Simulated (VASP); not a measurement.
# Ca (Cmcm) in VASP: single point with PBE

Aim: the single point of Ca with PBE.

Program: VASP 6.6.1. These are calculated values, not measurements. Logs are shortened: lines on timing, memory, paths and dates and some standing lists are left out, and cuts for length are marked.

### 1 The cell of the first run

Symmetry: Cmcm, No. 63, orthorhombic system. Conventional cell: a = 3.943 Å, b = 6.791 Å, c = 6.509 Å, α = 90.00°, β = 90.00°, γ = 90.00°. Ca (site symmetry m2m) has 12 Ca at 3.93 to 3.98 Å within 5.2 Å.

### 2 Single point, PBE

INCAR

```
  PREC = Accurate
  ENCUT = 520
  EDIFF = 1E-6
  ISMEAR = 0
  SIGMA = 0.1
  LREAL = F
  LASPH = T
  NELM = 60
  ALGO = Fast
  ISIF = 2
  LWAVE = F
  LCHARG = T
  GGA = PE
  LELF = T
  LVHAR = T
  NBANDS = 17
```

KPOINTS

```
Automatic mesh
0
Gamma
  18 18 10
```

POSCAR

```
Ca
1.0
    1.9712759950     -3.3954901800      0.0000000000
    1.9712759950      3.3954901800      0.0000000000
    0.0000000000      0.0000000000      6.5091117400
Ca
2
Direct
    0.8355866000      0.1644134000      0.2500000000
    0.1644134000      0.8355866000      0.7500000000
```

Potentials or basis: VASP PAW PBE potentials, release 64 (Ca_sv).

Run with:

```
> cat potpaw_PBE.64/Ca_sv/POTCAR > POTCAR
> mpirun -np 1 vasp_std > vasp.out
```

OUTCAR:

```text
PREC = Accurate
   ENCUT = 520
   EDIFF = 1E-6
   ISMEAR = 0
   LREAL = F
   LASPH = T
   NELM = 60
   ISIF = 2
   GGA = PE

 ion  position               nearest neighbor table
   1  0.836  0.164  0.250-
   2  0.164  0.836  0.750-

  LATTYP: Found a base centered orthorhombic cell.
 ALAT       =     3.9425519900
 B/A-ratio  =     1.7224834009
 C/A-ratio  =     1.6509894496

  Lattice vectors:

 A1 = (   1.9712759950,  -3.3954901800,   0.0000000000)
 A2 = (   1.9712759950,   3.3954901800,   0.0000000000)
 A3 = (   0.0000000000,   0.0000000000,   6.5091117400)

Analysis of symmetry for initial positions (statically):
=====================================================================
 Subroutine PRICEL returns:
 Original cell was already a primitive cell.

 Routine SETGRP: Setting up the symmetry group for a
 base centered orthorhombic supercell.

 Subroutine GETGRP returns: Found  8 space group operations
 (whereof  4 operations were pure point group operations)
 out of a pool of  8 trial point group operations.

The static configuration has the point symmetry C_2h.
 The point group associated with its full space group is D_2h.

Analysis of symmetry for dynamics (positions and initial velocities):
=====================================================================
 Subroutine PRICEL returns:
 Original cell was already a primitive cell.

 Routine SETGRP: Setting up the symmetry group for a
 base centered orthorhombic supercell.

 Subroutine GETGRP returns: Found  8 space group operations
 (whereof  4 operations were pure point group operations)
 out of a pool of  8 trial point group operations.

The dynamic configuration has the point symmetry C_2h.
 The point group associated with its full space group is D_2h.

 Subroutine INISYM returns: Found  8 space group operations
 (whereof  4 operations are pure point group operations),
 and found     1 'primitive' translations

----------------------------------------------------------------------------------------

                                     Primitive cell

  volume of cell :      87.1368

  direct lattice vectors                    reciprocal lattice vectors
     1.971275995 -3.395490180  0.000000000     0.253642819 -0.147254144  0.000000000
     1.971275995  3.395490180  0.000000000     0.253642819  0.147254144  0.000000000
[... 71 lines left out ...]
   dimension x,y,z NGXF=    60 NGYF=   60 NGZF=   96
   ions per type =               2
   NGX,Y,Z   is equivalent  to a cutoff of  12.70, 12.70, 12.26 a.u.
   NGXF,Y,Z  is equivalent  to a cutoff of  25.41, 25.41, 24.52 a.u.
 SYSTEM =  unknown system
   PREC   = accura    normal or accurate (medium, high low for compatibility)
   ISTART =      0    job   : 0-new  1-cont  2-samecut
   ICHARG =      2    charge: 1-file 2-atom 10-const
   ISPIN  =      1    spin polarized calculation?
   LNONCOLLINEAR =      F non collinear calculations
   LSORBIT =      F    spin-orbit coupling
   LASPH  =      T    aspherical Exc in radial PAW
   ENCUT  =  520.0 eV  38.22 Ry    6.18 a.u.   7.30  7.30 12.10*2*pi/ulx,y,z
   NELM   =     60;   NELMIN=  2; NELMDL= -5     # of ELM steps
   EDIFF  = 0.1E-05   stopping-criterion for ELM
   LREAL  =      F    real-space projection
[... 7 lines left out ...]
   TEBEG  =    0.0;   TEEND  =   0.0 temperature during run
   PSTRESS=    0.0 pullay stress
   NELECT =      20.0000    total number of electrons
   NUPDOWN=      -1.0000    fix difference up-down
   EMIN   =  10.00;   EMAX   =-10.00  energy-range for DOS
   EFERMI =   0.00;   METHOD = LEGACY
   ISMEAR =     0;   SIGMA  =   0.10  broadening in eV -4-tet -1-fermi 0-gaus
   EFERMI_NEDOS =   21; number of points for ismear=-14 and -15
   IALGO  =     68    algorithm
   IMIX   =      4    mixing-type and parameters
     AMIX     =   0.40;   BMIX     =  1.00
     AMIX_MAG =   1.60;   BMIX_MAG =  1.00
  volume/ion in A,a.u.               =      43.57       294.01
  Fermi-wavevector in a.u.,A,eV,Ry     =   1.002346  1.894159 13.669737  1.004697
  Thomas-Fermi vector in A             =   2.134827
   LORBIT       =      0    0 simple, 1 ext, 2 COOP (PROOUT), +10 PAW based schemes
   GGA     = PE    functional components
   LHFCALC =     F    Hartree Fock is set to
   AEXX    =    0.0000 exact exchange contribution
   IVDW    =     0    specifies the selected vdW correction
   LEPSILON=     F    determine dielectric tensor
   LRPA    =     F    only Hartree local field effects (RPA)
 non-spin polarized calculation
 RMM-DIIS sequential band-by-band and
 Gauss-broadening in eV      SIGMA  =   0.10
  energy-cutoff  :      520.00
  volume of cell :       87.14
 maximum number of plane-waves:      2380
 NGX is ok and might be reduce to    30

 number of electron      20.0000001 magnetization

 Free energy of the ion-electron system (eV)
  ---------------------------------------------------
  ext. energy  EPLUGINS =         0.00000000
  ---------------------------------------------------
  free energy    TOTEN  =        -3.85467315 eV

  energy without entropy =       -3.84317074  energy(sigma->0) =       -3.84892194

 E-fermi :   1.9002     XC(G=0):  -7.6369

 val. band max:        1.8990039172   @ k =   0.5000   0.3333   0.0000
 cond. band min:       1.9087547810   @ k =   0.1667   0.0000   0.1000
 fundamental gap:      0.0097508638
 Fermi energy:         1.9001974629

 k-point     1 :       0.0000    0.0000    0.0000
  band No.  band energies     occupation
      1     -40.2451      2.00000
      2     -40.2342      2.00000
      3     -21.2788      2.00000
      4     -21.1855      2.00000
      5     -21.1836      2.00000
      6     -21.1688      2.00000
[... 457 lines left out ...]
      4     -21.2173      2.00000
      5     -21.2055      2.00000
      6     -21.1927      2.00000
[... 9 lines left out ...]
     16       4.5234      0.00000
     17       4.5848      0.00000

 [... further k-points ...]
[... 5 lines left out ...]
  --------------------------------------------------------------------------------------
  -------------------------------------------------------------------------------------
  Total       -0.2978729     -0.1722299     -0.2857066      0.0000000      0.0000000      0.0000000
  in kB       -5.4769641     -3.1667765     -5.2532644      0.0000000      0.0000000      0.0000000
  external PRESSURE =      -4.6323350 kB  Pullay stress =       0.0000000 kB

 VOLUME and BASIS-vectors are now :
 -----------------------------------------------------------------------------
  energy-cutoff  :      520.00
  volume of cell :       87.14
      direct lattice vectors                 reciprocal lattice vectors
     1.971275995 -3.395490180  0.000000000     0.253642819 -0.147254144  0.000000000
     1.971275995  3.395490180  0.000000000     0.253642819  0.147254144  0.000000000
     0.000000000  0.000000000  6.509111740     0.000000000  0.000000000  0.153630793

 POSITION                                       TOTAL-FORCE (eV/Angst)
 -----------------------------------------------------------------------------------
      1.97128     -2.27896      1.62728         0.000000      0.015864     -0.000000
      1.97128      2.27896      4.88183         0.000000     -0.015864      0.000000
 -----------------------------------------------------------------------------------
    total drift:                                0.000000     -0.000000      0.000000

  FREE ENERGIE OF THE ION-ELECTRON SYSTEM (eV)
  ---------------------------------------------------
  free  energy   TOTEN  =        -3.8546731450 eV

  energy  without entropy=       -3.8431707387  energy(sigma->0) =       -3.84892194
```

Run time: 8.8 min. Hardware: 1 thread of AMD EPYC 9R45 (Zen 5), shared host; peak memory 0.7 GiB.

Results:

```
Free energy            : -3.8547 eV
Pressure               : -0.5 GPa
Largest force          : 0.016 eV/Å
Band gap on the k mesh : zero (bands 10 and 11 overlap by 0.51 eV)
```

Forces in eV/Å, atoms in the order of the input:
```
Ca   0.000  0.016  0.000
Ca   0.000 -0.016  0.000
```
